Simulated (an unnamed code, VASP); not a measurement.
# One calculation of Li2H7, two programs

```xyz
9
Lattice="2.1963 -2.4852 -0.0907 2.1963 2.4852 -0.0907 -1.8716 0.0000 5.4820" Properties=species:S:1:pos:R:3 pbc="T T T"
Li    3.3786    0.0000    1.4287
Li   -0.8576    0.0000    3.8719
H     0.1624    1.2426    2.6957
H     0.1624   -1.2426    2.6957
H     1.1119   -0.4130    0.3002
H     1.4091    0.4130    5.0005
H     1.4091   -0.4130    5.0005
H     1.1119    0.4130    0.3002
H     1.2605    0.0000    2.6503
```

Change from the starting cell: species swapped into the Hf2Ni7 type (C2/m, No. 12).

Alike in both runs: functional PBE; k mesh 6 × 6 × 4; occupations gaussian, width 0.1 eV; no spin polarisation.

The unnamed code relaxed the structure, and its values are those at the end. VASP's run is a single point on that final structure, the one shown.

|  | VASP | unnamed code |
| --- | --- | --- |
| version | VASP 6.6.1 | unnamed code |
| potentials or method | VASP PAW PBE potentials, release 64 (Li_sv, H) | scalar-relativistic, plane waves, PAW |
| plane-wave cutoff (eV) | 520 | 420 |
| valence electrons in the cell | 13 | 13 |

The unnamed code gave:

| Item | Value |
| --- | --- |
| gap on the k mesh at the Fermi level (eV) | none |
| rms of the force components (eV/Å) | 0.003 |

Task: What did VASP give for the same quantities?

Result: gap on the k mesh at the Fermi level (eV): none; rms of the force components (eV/Å): 0.004.

A gap of «none» marks a metal or a gap that the smearing closes.

Noted on VASP's run: the cutoff is under 1.25 times that of the potentials, so the pressure is a little rough.

Cost of the runs:

- unnamed code: 30 s of wall time on 1 thread of an Intel Xeon 6975P-C (Granite Rapids), started by `dft run input.yaml --threads 1 --pin off --max-ram 2560MiB --backend cpu --events-out ev --progress --plain --runs-dir out`.

Each run was timed once on a shared host, so it is rough. The unnamed code's time covers its whole relaxation, of 17 steps. The unnamed code was a development build. These times show the scale of the cost.
